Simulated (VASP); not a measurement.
# MnO (Pm-3m) in VASP: further runs, part 2 of 2

VASP 6.6.1.

**3. Single point, B3LYP, collinear spin, ferromagnetic start**

POSCAR reads:

```
MnO
1.0
    2.6723886600      0.0000000000      0.0000000000
    0.0000000000      2.6723886600      0.0000000000
    0.0000000000      0.0000000000      2.6723886600
Mn O
1 1
Direct
    0.0000000000      0.0000000000      0.0000000000
    0.5000000000      0.5000000000      0.5000000000
```

INCAR.step1 reads:

```
SYSTEM = MnO
  PREC = Accurate
  ENCUT = 520
  EDIFF = 1E-5
  ISMEAR = -1
  SIGMA = 0.05
  LREAL = .FALSE.
  LASPH = .TRUE.
  NELM = 150
  ALGO = Normal
  ISIF = 2
  LWAVE = .TRUE.
  LCHARG = .FALSE.
  ISPIN = 2
  MAGMOM = 4 0
  LORBIT = 11
  LMAXMIX = 4
  NBANDS = 20
  GGA = PE
```

INCAR.step2 reads:

```
SYSTEM = MnO
  PREC = Accurate
  ENCUT = 520
  EDIFF = 1E-7
  ISMEAR = -1
  SIGMA = 0.05
  LREAL = .FALSE.
  LASPH = .TRUE.
  NELM = 150
  ALGO = Normal
  ISIF = 2
  LWAVE = .FALSE.
  LCHARG = .FALSE.
  ISPIN = 2
  MAGMOM = 4 0
  LORBIT = 11
  LMAXMIX = 4
  GGA = B3
  LHFCALC = .TRUE.
  AEXX = 0.2
  AGGAX = 0.72
  AGGAC = 0.81
  ALDAC = 0.19
  PRECFOCK = Normal
  NBANDS = 20
  ISTART = 1
```

KPOINTS reads:

```
Automatic mesh
0
G
  5 5 5
  0 0 0
```

Potentials or basis: VASP PAW PBE potentials, release 64 (Mn_pv, O).

Run with:

```
cat potpaw_PBE.64/Mn_pv/POTCAR potpaw_PBE.64/O/POTCAR > POTCAR
cp INCAR.step1 INCAR
mpirun -np 1 vasp_std > vasp.out
cp INCAR.step2 INCAR
mpirun -np 1 vasp_std > vasp.out
```

OUTCAR:

```text
SYSTEM = MnO
   PREC = Accurate
   ENCUT = 520
   EDIFF = 1E-7
   ISMEAR = -1
   LREAL = .FALSE.
   LASPH = .TRUE.
   NELM = 150
   ISIF = 2
   ISPIN = 2
   LORBIT = 11
   GGA = B3
   LHFCALC = .TRUE.
   AEXX = 0.2
   PRECFOCK = Normal
   ISTART = 1

 ion  position               nearest neighbor table
   1  0.000  0.000  0.000-   2 2.31   2 2.31   2 2.31   2 2.31   2 2.31   2 2.31   2 2.31   2 2.31

   2  0.500  0.500  0.500-   1 2.31   1 2.31   1 2.31   1 2.31   1 2.31   1 2.31   1 2.31   1 2.31

  LATTYP: Found a simple cubic cell.
 ALAT       =     2.6723886600

  Lattice vectors:

 A1 = (   2.6723886600,   0.0000000000,   0.0000000000)
 A2 = (   0.0000000000,   2.6723886600,   0.0000000000)
 A3 = (   0.0000000000,   0.0000000000,   2.6723886600)

Analysis of symmetry for initial positions (statically):
=====================================================================
 Subroutine PRICEL returns:
 Original cell was already a primitive cell.

 Routine SETGRP: Setting up the symmetry group for a
 simple cubic supercell.

 Subroutine GETGRP returns: Found 48 space group operations
 (whereof 48 operations were pure point group operations)
 out of a pool of 48 trial point group operations.

The static configuration has the point symmetry O_h .

Analysis of symmetry for dynamics (positions and initial velocities):
=====================================================================
 Subroutine PRICEL returns:
 Original cell was already a primitive cell.

 Routine SETGRP: Setting up the symmetry group for a
 simple cubic supercell.

 Subroutine GETGRP returns: Found 48 space group operations
 (whereof 48 operations were pure point group operations)
 out of a pool of 48 trial point group operations.

The dynamic configuration has the point symmetry O_h .

Analysis of structural, dynamic, and magnetic symmetry:
=====================================================================
 Subroutine PRICEL returns:
 Original cell was already a primitive cell.
[... 143 lines left out ...]
  ext. energy  EPLUGINS =         0.00000000
  ---------------------------------------------------
  free energy    TOTEN  =       -21.30616457 eV

  energy without entropy =      -21.30616457  energy(sigma->0) =      -21.30616457

 E-fermi :   8.3213     XC(G=0): -10.2272

 val. band max:        7.2227688195   @ k =   0.4000   0.0000   0.0000
 cond. band min:       9.3925951708   @ k =   0.0000   0.0000   0.0000
 fundamental gap:      2.1698263513
 Fermi energy:         8.3212804735

 spin component 1

 k-point     1 :       0.0000    0.0000    0.0000
  band No.  band energies     occupation
      1     -45.4867      1.00000
      2     -45.4867      1.00000
      3     -45.4867      1.00000
      4     -13.7100      1.00000
      5       2.1842      1.00000
      6       2.1842      1.00000
[... 206 lines left out ...]
      6      -0.0676      1.00000
[... 12 lines left out ...]
     19      30.9377      0.00000
     20      41.9573      0.00000
 Fermi energy:         8.3212804735

 spin component 2

 k-point     1 :       0.0000    0.0000    0.0000
  band No.  band energies     occupation
      1     -39.3026      1.00000
      2     -39.3026      1.00000
      3     -39.3026      1.00000
      4     -13.0688      1.00000
      5       5.4899      1.00000
      6       5.4899      1.00000
[... 219 lines left out ...]
     19      32.5585      0.00000
     20      43.6194      0.00000

------------------------ aborting loop because EDIFF is reached ----------------------------------------

  FORCE on cell =-STRESS in cart. coord.  units (eV):
  Direction    XX          YY          ZZ          XY          YZ          ZX
  --------------------------------------------------------------------------------------
  -------------------------------------------------------------------------------------
  Total        2.7454312      2.7454312      2.7454312     -0.0000000     -0.0000000     -0.0000000
  in kB      230.4741810    230.4741810    230.4741810     -0.0000000     -0.0000000     -0.0000000
  external PRESSURE =     230.4741810 kB  Pullay stress =       0.0000000 kB

 VOLUME and BASIS-vectors are now :
 -----------------------------------------------------------------------------
  energy-cutoff  :      520.00
  volume of cell :       19.09
      direct lattice vectors                 reciprocal lattice vectors
     2.672388660  0.000000000  0.000000000     0.374197068  0.000000000  0.000000000
     0.000000000  2.672388660  0.000000000     0.000000000  0.374197068  0.000000000
     0.000000000  0.000000000  2.672388660     0.000000000  0.000000000  0.374197068

 POSITION                                       TOTAL-FORCE (eV/Angst)
 -----------------------------------------------------------------------------------
      0.00000      0.00000      0.00000         0.000000      0.000000      0.000000
      1.33619      1.33619      1.33619         0.000000      0.000000      0.000000
 -----------------------------------------------------------------------------------
    total drift:                                0.000000     -0.000000      0.000000

  FREE ENERGIE OF THE ION-ELECTRON SYSTEM (eV)
  ---------------------------------------------------
  free  energy   TOTEN  =       -21.3061645695 eV

  energy  without entropy=      -21.3061645694  energy(sigma->0) =      -21.30616457

 total charge

# of ion       s       p       d       tot
------------------------------------------
    1        0.207   6.193   5.000  11.399
    2        1.559   3.495   0.000   5.054
--------------------------------------------------
tot          1.766   9.687   5.000  16.453

 magnetization (x)

# of ion       s       p       d       tot
------------------------------------------
    1        0.019   0.025   4.500   4.543
    2        0.028   0.244   0.000   0.272
--------------------------------------------------
tot          0.047   0.269   4.500   4.815
```

OUTCAR.step1:

```text
SYSTEM = MnO
   PREC = Accurate
   ENCUT = 520
   EDIFF = 1E-5
   ISMEAR = -1
   LREAL = .FALSE.
   LASPH = .TRUE.
   NELM = 150
   ISIF = 2
   ISPIN = 2
   LORBIT = 11
   GGA = PE
[... 691 lines left out ...]

 total charge

# of ion       s       p       d       tot
------------------------------------------
    1        0.212   6.189   5.060  11.461
    2        1.574   3.369   0.000   4.943
--------------------------------------------------
tot          1.786   9.557   5.060  16.404

 magnetization (x)

# of ion       s       p       d       tot
------------------------------------------
    1        0.025   0.037   3.713   3.775
    2        0.025   0.065   0.000   0.090
--------------------------------------------------
tot          0.051   0.102   3.713   3.866
```

OSZICAR.step1:

```text
N       E                     dE             d eps       ncg     rms          rms(c)
DAV:   1     0.162540880615E+03    0.16254E+03   -0.10259E+04   800   0.116E+03
DAV:   2    -0.978251433668E+01   -0.17232E+03   -0.16028E+03   840   0.330E+02
DAV:   3    -0.176688573459E+02   -0.78863E+01   -0.77502E+01   912   0.754E+01
DAV:   4    -0.177198433788E+02   -0.50986E-01   -0.50976E-01   896   0.622E+00
DAV:   5    -0.177202233812E+02   -0.38000E-03   -0.38000E-03   884   0.534E-01    0.136E+01
DAV:   6    -0.159116180780E+02    0.18086E+01   -0.89617E+00  1020   0.354E+01    0.128E+01
DAV:   7    -0.153246786479E+02    0.58694E+00   -0.21169E+00   912   0.211E+01    0.648E+00
DAV:   8    -0.152928417030E+02    0.31837E-01   -0.22804E-01   868   0.441E+00    0.416E+00
DAV:   9    -0.152915116603E+02    0.13300E-02   -0.75448E-02   948   0.374E+00    0.219E+00
DAV:  10    -0.152901859588E+02    0.13257E-02   -0.28464E-02   860   0.219E+00    0.111E+00
DAV:  11    -0.152893087499E+02    0.87721E-03   -0.56014E-03   956   0.916E-01    0.362E-01
DAV:  12    -0.152890888475E+02    0.21990E-03   -0.18365E-03  1012   0.422E-01    0.942E-02
DAV:  13    -0.152890946728E+02   -0.58253E-05   -0.14394E-04   836   0.104E-01    0.103E-01
DAV:  14    -0.152890737390E+02    0.20934E-04   -0.82502E-05   884   0.123E-01    0.497E-02
DAV:  15    -0.152890629682E+02    0.10771E-04   -0.20650E-05   784   0.534E-02    0.128E-02
DAV:  16    -0.152890631183E+02   -0.15008E-06   -0.87508E-06   484   0.246E-02
   1 F= -.15289063E+02 E0= -.15283194E+02  d E =-.117375E-01  mag=     4.0356
```

Wall time 38 min (1 thread of Oxide Virtual Turin-like, shared host); peak memory 0.11 GiB.

What came out:

| Quantity | Value |
| --- | --- |
| Free energy | -21.3062 eV |
| Pressure | 23.0 GPa |
| Band gap on the k mesh | 2.17 eV (least direct gap 2.91 eV) |
| Net moment | 5.00 μB per cell |
| Site moments | Mn +4.54; O +0.27 μB |
| Valence electrons inside the program's atomic spheres | Mn 11.40; O 5.05 |

Caveat: the k points lie up to 0.47 Å⁻¹ apart; the PAW data sets were made with another functional, which shifts forces and pressure a little; an odd mesh through Γ misses points on the zone boundary, where band edges can lie; a cell with one magnetic atom can't hold antiferromagnetic order, which such compounds often take.
